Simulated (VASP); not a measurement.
# Se: electric field gradients with LDA

The system is Se.

```
Se
1.0
     4.35517    0.00000    0.00000
    -2.17758    3.77169    0.00000
     0.00000    0.00000    4.94945
Se
3
Cartesian
  0.9451 0.0000 0.8249
  -0.4725 0.8185 4.1245
  1.7050 2.9532 2.4747
```

- Program: VASP 6.6.1
- Task: electric field gradients
- Functional: LDA
- Potentials or basis: VASP PAW LDA potentials, release 64 (Se)
- Cutoff: 520 eV
- k mesh: 8 × 8 × 6
- Occupations: fermi-dirac, width 0.03 eV
- Spin: no spin polarisation
- Dipole correction: no
- Further INCAR settings: ALGO = Normal; EDIFF = 1e-08; NBANDS = 16

* Pressure: 1.6 GPa
* Largest force: 0.977 eV/Å
* Band gap on the k mesh: 1.01 eV (least direct gap 1.07 eV)
* Largest electric field gradient by atom: Se -484.9 V/Å²

Forces in eV/Å, atoms in the order of the input:
```
Se   0.977  0.000  0.000
Se  -0.489  0.846  0.000
Se  -0.489 -0.846  0.000
```

Stress tensor (GPa, compression positive):
```
0.87 0.00 0.00
0.00 0.87 0.00
0.00 0.00 3.17
```

Levels at points of the mesh, in eV from the valence-band top:
```tsv
k point	band 5	band 6	band 7	band 8	band 9	band 10	band 11	band 12	band 13	band 14
(0.00, 0.00, 0.00)	-4.01	-3.83	-2.19	-2.19	-0.39	1.96	1.96	2.36	5.74	6.20
(0.50, 0.00, 0.00)	-4.87	-3.48	-3.00	-1.97	-1.06	1.97	2.52	4.27	5.20	7.37
(0.00, 0.00, 0.50)	-3.50	-3.50	-1.59	-1.59	-1.21	1.21	1.30	1.30	6.01	7.23
(0.50, 0.00, 0.50)	-4.61	-4.39	-1.90	-1.45	0.00	1.47	2.73	3.10	6.04	7.74
```

Electric field gradients, principal values (V/Å²):
| atom | least | middle | greatest (by size) |
| --- | --- | --- | --- |
| 1 Se | 149.385 | 335.549 | -484.934 |
| 2 Se | 149.385 | 335.549 | -484.934 |
| 3 Se | 149.385 | 335.550 | -484.935 |

Wall time 24 s on 1 thread of Intel Xeon 8481C, with other jobs on the host, peak memory 0.19 GiB.

Caveat: without QUAD_EFG the Cq values of the log hold for a quadrupole moment of 1 mb, not for the nuclei. A k mesh can miss the band edges.
